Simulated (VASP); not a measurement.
# C in VASP: single point with PBEsol+D3(BJ)

Aim: the single point of C with PBEsol+D3(BJ).

Program: VASP 6.6.1. These are calculated values, not measurements. Logs are shortened: lines on timing, memory, paths and dates and some standing lists are left out, and cuts for length are marked.

### Step 1. The cell of the first run

The cell holds a slab with vacuum, 2 atoms: a = 2.458 Å, b = 2.458 Å, c = 20.832 Å, α = 90.00°, β = 90.00°, γ = 120.00°.

### Step 2. Single point, PBEsol+D3(BJ)

INCAR

```
SYSTEM = C
ALGO = Normal
DIPOL = 0.5 0.5 0.619
EDIFF = 1E-6
ENCUT = 520
GGA = PS
GGA_COMPAT = .False.
IDIPOL = 3
ISIF = 2
ISMEAR = 0
IVDW = 12
LASPH = .True.
LCHARG = .False.
LDIPOL = .True.
LREAL = .False.
LWAVE = .False.
NBANDS = 11
NELM = 120
NELMDL = -8
PREC = Accurate
SIGMA = 0.04
```

KPOINTS

```
k-points
0
Gamma
  15 15 1
  0 0 0
```

POSCAR

```
C
1.0
    2.4583702508      0.0000000000      0.0000000000
   -1.2291851254      2.1290110891      0.0000000000
    0.0000000000      0.0000000000     20.8318527663
C
2
Direct
    1.0000000000      0.0000000000      0.6180428438
    0.3333333333      0.6666666667      0.6193865206
```

Potentials or basis: VASP PAW PBE potentials, release 64 (C).

Run with:

```bash
$ cat potpaw_PBE.64/C/POTCAR > POTCAR
$ mpirun -np 1 vasp_std > vasp.out
```

OUTCAR:

```text
SYSTEM = C
   EDIFF = 1E-6
   ENCUT = 520
   GGA = PS
   ISIF = 2
   ISMEAR = 0
   IVDW = 12
   LASPH = .True.
   LREAL = .False.
   NELM = 120
   NELMDL = -8
   PREC = Accurate
 IVDW          = 12

 ion  position               nearest neighbor table
   1  0.000  0.000  0.618-   2 1.42   2 1.42   2 1.42
   2  0.333  0.667  0.619-   1 1.42   1 1.42   1 1.42

  LATTYP: Found a hexagonal cell.
 ALAT       =     2.4583702508
 C/A-ratio  =     8.4738467525

  Lattice vectors:

 A1 = (   2.4583702508,   0.0000000000,   0.0000000000)
 A2 = (  -1.2291851254,   2.1290110891,   0.0000000000)
 A3 = (   0.0000000000,   0.0000000000,  20.8318527663)

Analysis of symmetry for initial positions (statically):
=====================================================================
 Subroutine PRICEL returns:
 Original cell was already a primitive cell.

 Routine SETGRP: Setting up the symmetry group for a
 hexagonal supercell.

 Subroutine GETGRP returns: Found 12 space group operations
 (whereof  6 operations were pure point group operations)
 out of a pool of 24 trial point group operations.

The static configuration has the point symmetry C_3v.
 The point group associated with its full space group is D_3d.

Analysis of symmetry for dynamics (positions and initial velocities):
=====================================================================
 Subroutine PRICEL returns:
 Original cell was already a primitive cell.

 Routine SETGRP: Setting up the symmetry group for a
 hexagonal supercell.

 Subroutine GETGRP returns: Found 12 space group operations
 (whereof  6 operations were pure point group operations)
 out of a pool of 24 trial point group operations.

The dynamic configuration has the point symmetry C_3v.
 The point group associated with its full space group is D_3d.

 Subroutine INISYM returns: Found 12 space group operations
 (whereof  6 operations are pure point group operations),
 and found     1 'primitive' translations

----------------------------------------------------------------------------------------

                                     Primitive cell

  volume of cell :     109.0318

  direct lattice vectors                    reciprocal lattice vectors
     2.458370251  0.000000000  0.000000000     0.406773552  0.234850820  0.000000000
    -1.229185125  2.129011089  0.000000000     0.000000000  0.469701640  0.000000000
     0.000000000  0.000000000 20.831852766     0.000000000  0.000000000  0.048003411

  length of vectors
     2.458370251  2.458370251 20.831852766     0.469701640  0.469701640  0.048003411

  position of ions in fractional coordinates (direct lattice)
     0.000000000  0.000000000  0.618042844
     0.333333333  0.666666667  0.619386521

  ion indices of the primitive-cell ions
   primitive index   ion index
                 1           1
                 2           2

----------------------------------------------------------------------------------------

 KPOINTS: k-points

Automatic generation of k-mesh.
 Grid dimensions read from file:
 generate k-points for:   15   15    1

 Generating k-lattice:

  Cartesian coordinates                     Fractional coordinates (reciprocal lattice)
     0.027118237  0.015656721  0.000000000     0.066666667  0.000000000  0.000000000
     0.000000000  0.031313443  0.000000000     0.000000000  0.066666667  0.000000000
     0.000000000  0.000000000  0.048003411     0.000000000  0.000000000  1.000000000

  Length of vectors
     0.031313443  0.031313443  0.048003411

  Shift w.r.t. Gamma in fractional coordinates (k-lattice)
     0.000000000  0.000000000  0.000000000

 Subroutine IBZKPT returns following result:
 ===========================================

 Found     27 irreducible k-points:

 Following reciprocal coordinates:
            Coordinates               Weight
  0.000000  0.000000  0.000000      1.000000
  0.066667 -0.000000  0.000000      6.000000
  0.133333  0.000000  0.000000      6.000000
  0.200000 -0.000000  0.000000      6.000000
  0.266667  0.000000  0.000000      6.000000
  0.333333 -0.000000  0.000000      6.000000
[... 16 lines left out ...]
  0.333333  0.200000  0.000000     12.000000
  0.400000  0.200000  0.000000      6.000000
 [... further k-points ...]
   k-points           NKPTS =     27   k-points in BZ     NKDIM =     27   number of bands    NBANDS=     11
   number of dos      NEDOS =    301   number of ions     NIONS =      2
   total plane-waves  NPLWV =  51840
   dimension x,y,z NGX =    18 NGY =   18 NGZ =  160
   dimension x,y,z NGXF=    36 NGYF=   36 NGZF=  320
   ions per type =               2
   NGX,Y,Z   is equivalent  to a cutoff of  12.17, 12.17, 12.77 a.u.
   NGXF,Y,Z  is equivalent  to a cutoff of  24.34, 24.34, 25.54 a.u.
 SYSTEM =  C
   PREC   = accura    normal or accurate (medium, high low for compatibility)
   ISTART =      0    job   : 0-new  1-cont  2-samecut
   ICHARG =      2    charge: 1-file 2-atom 10-const
   ISPIN  =      1    spin polarized calculation?
   LNONCOLLINEAR =      F non collinear calculations
   LSORBIT =      F    spin-orbit coupling
   LASPH  =      T    aspherical Exc in radial PAW
   ENCUT  =  520.0 eV  38.22 Ry    6.18 a.u.   4.57  4.57 38.73*2*pi/ulx,y,z
   NELM   =    120;   NELMIN=  2; NELMDL= -8     # of ELM steps
   EDIFF  = 0.1E-05   stopping-criterion for ELM
   LREAL  =      F    real-space projection
   EDIFFG = 0.1E-04   stopping-criterion for IOM
   NSW    =      0    number of steps for IOM
   IBRION =     -1    ionic relax: 0-MD 1-quasi-New 2-CG
   NFREE  =      0    steps in history (QN), initial steepest desc. (CG)
   ISIF   =      2    stress and relaxation
   ISYM   =      2    0-nonsym 1-usesym 2-fastsym
   POTIM  = 0.5000    time-step for ionic-motion
   TEBEG  =    0.0;   TEEND  =   0.0 temperature during run
   PSTRESS=    0.0 pullay stress
   NELECT =       8.0000    total number of electrons
   NUPDOWN=      -1.0000    fix difference up-down
   EMIN   =  10.00;   EMAX   =-10.00  energy-range for DOS
   EFERMI =   0.00;   METHOD = LEGACY
   ISMEAR =     0;   SIGMA  =   0.04  broadening in eV -4-tet -1-fermi 0-gaus
   EFERMI_NEDOS =   21; number of points for ismear=-14 and -15
   IALGO  =     38    algorithm
   IMIX   =      4    mixing-type and parameters
     AMIX     =   0.40;   BMIX     =  1.00
     AMIX_MAG =   1.60;   BMIX_MAG =  1.00
  volume/ion in A,a.u.               =      54.52       367.89
  Fermi-wavevector in a.u.,A,eV,Ry     =   0.685363  1.295148  6.390956  0.469722
  Thomas-Fermi vector in A             =   1.765282
   LORBIT       =      0    0 simple, 1 ext, 2 COOP (PROOUT), +10 PAW based schemes
   GGA     = PS    functional components
   LHFCALC =     F    Hartree Fock is set to
   AEXX    =    0.0000 exact exchange contribution
   IVDW    =    12    specifies the selected vdW correction
   LEPSILON=     F    determine dielectric tensor
   LRPA    =     F    only Hartree local field effects (RPA)
 non-spin polarized calculation
 Gauss-broadening in eV      SIGMA  =   0.04
  energy-cutoff  :      520.00
  volume of cell :      109.03
 maximum number of plane-waves:      2978
   NGX =  9   NGY =  9   NGZ = 77

 dipolmoment           0.000000      0.000000     -0.000000 electrons x Angstroem

 number of electron       7.9999998 magnetization

 dipolmoment           0.000000      0.000000      0.000000 electrons x Angstroem

 Free energy of the ion-electron system (eV)
  ---------------------------------------------------
  ext. energy  EPLUGINS =         0.00000000
  ---------------------------------------------------
  free energy    TOTEN  =       -19.27396825 eV

  energy without entropy =      -19.27356705  energy(sigma->0) =      -19.27376765

 E-fermi :  -2.8551     XC(G=0):  -2.1067

 val. band max:       -2.8550586221   @ k =   0.3333   0.3333   0.0000
 cond. band min:      -2.8550580747   @ k =   0.3333   0.3333   0.0000
 fundamental gap:      0.0000005474
 Fermi energy:        -2.8550583483

 k-point     1 :       0.0000    0.0000    0.0000
  band No.  band energies     occupation
      1     -22.4101      2.00000
      2     -10.5630      2.00000
      3      -5.8491      2.00000
      4      -5.8491      2.00000
      5       0.5219      0.00000
      6       1.3297      0.00000
      7       1.4860      0.00000
      8       2.4264      0.00000
      9       2.8138      0.00000
     10       4.3539      0.00000
     11       4.8973      0.00000

 k-point     2 :       0.0667   -0.0000    0.0000
  band No.  band energies     occupation
      1     -22.3044      2.00000
      2     -10.4363      2.00000
      3      -6.2750      2.00000
      4      -6.0753      2.00000
      5       0.6648      0.00000
      6       1.4752      0.00000
      7       1.6332      0.00000
      8       2.5723      0.00000
      9       2.9590      0.00000
     10       4.4983      0.00000
     11       5.0352      0.00000

 k-point     3 :       0.1333    0.0000    0.0000
  band No.  band energies     occupation
      1     -21.9881      2.00000
      2     -10.0585      2.00000
      3      -7.4072      2.00000
      4      -6.6477      2.00000
      5       1.0934      0.00000
      6       1.9110      0.00000
      7       2.0745      0.00000
      8       3.0096      0.00000
      9       3.3944      0.00000
     10       4.9307      0.00000
     11       5.4036      0.00000
[... 267 lines left out ...]
 k-point    23 :       0.3333    0.2000    0.0000
  band No.  band energies     occupation
      1     -17.4459      2.00000
      2     -14.4960      2.00000
      3     -11.5983      2.00000
      4      -5.0282      2.00000
      5      -0.8115      0.00000
      6       7.4407      0.00000
      7       7.9409      0.00000
      8       8.1207      0.00000
      9       8.6952      0.00000
     10       9.1905      0.00000
     11       9.9218      0.00000

 k-point    24 :       0.4000    0.2000    0.0000
  band No.  band energies     occupation
      1     -16.4852      2.00000
      2     -15.5687      2.00000
      3     -11.7299      2.00000
      4      -4.3685      2.00000
      5      -1.5604      0.00000
      6       8.0442      0.00000
      7       8.4449      0.00000
      8       9.1982      0.00000
      9       9.4027      0.00000
     10      10.4754      0.00000
     11      10.7511      0.00000

 [... further k-points ...]

------------------------ aborting loop because EDIFF is reached ----------------------------------------

 vacuum level on the upper side and lower side of the slab       (xc-potential included)        -0.271        -0.272

 Edisp (eV)   -0.09826

 E8    (eV) :    -0.0506

  FORCE on cell =-STRESS in cart. coord.  units (eV):
  Direction    XX          YY          ZZ          XY          YZ          ZX
  --------------------------------------------------------------------------------------
  -------------------------------------------------------------------------------------
  Total       0.12328     0.12328    -0.02387     0.00000     0.00000     0.00000
  in kB       1.81151     1.81151    -0.35075     0.00000     0.00000     0.00000
  external pressure =        1.09 kB  Pullay stress =        0.00 kB

 VOLUME and BASIS-vectors are now :
 -----------------------------------------------------------------------------
  energy-cutoff  :      520.00
  volume of cell :      109.03
      direct lattice vectors                 reciprocal lattice vectors
     2.458370251  0.000000000  0.000000000     0.406773552  0.234850820  0.000000000
    -1.229185125  2.129011089  0.000000000     0.000000000  0.469701640  0.000000000
     0.000000000  0.000000000 20.831852766     0.000000000  0.000000000  0.048003411

 POSITION                                       TOTAL-FORCE (eV/Angst)
 -----------------------------------------------------------------------------------
      0.00000      0.00000     12.87498         0.000000     -0.000000      0.473195
     -0.00000      1.41934     12.90297        -0.000000      0.000000     -0.473195
 -----------------------------------------------------------------------------------
    total drift:                                0.000000     -0.000000      0.000001

  FREE ENERGIE OF THE ION-ELECTRON SYSTEM (eV)
  ---------------------------------------------------
  free  energy   TOTEN  =       -19.3722286684 eV

  energy  without entropy=      -19.3718274669  energy(sigma->0) =      -19.37202807

 vacuum level on the upper side and lower side of the slab         1.212         1.211
```

Wall time 58 s (1 thread of AMD EPYC (Zen 3), shared host); peak memory 0.18 GiB.

Results:

| Quantity | Value |
| --- | --- |
| Free energy | -19.3722 eV |
| Largest force | 0.473 eV/Å |
| Band gap on the k mesh | zero (filled and empty bands touch) |
| Dispersion energy per atom | -0.049 eV |

Forces in eV/Å, atoms in the order of the input:
```
C    0.000  0.000  0.473
C    0.000  0.000 -0.473
```

Levels at points of the mesh, in eV from the Fermi level:
| k point | band 1 | band 2 | band 3 | band 4 | band 5 | band 6 | band 7 | band 8 | band 9 |
| --- | --- | --- | --- | --- | --- | --- | --- | --- | --- |
| (0.00, 0.00, 0.00) | -19.56 | -7.71 | -2.99 | -2.99 | 3.38 | 4.18 | 4.34 | 5.28 | 5.67 |

Caveat: the PAW data sets were made with another functional, which shifts forces and pressure a little.
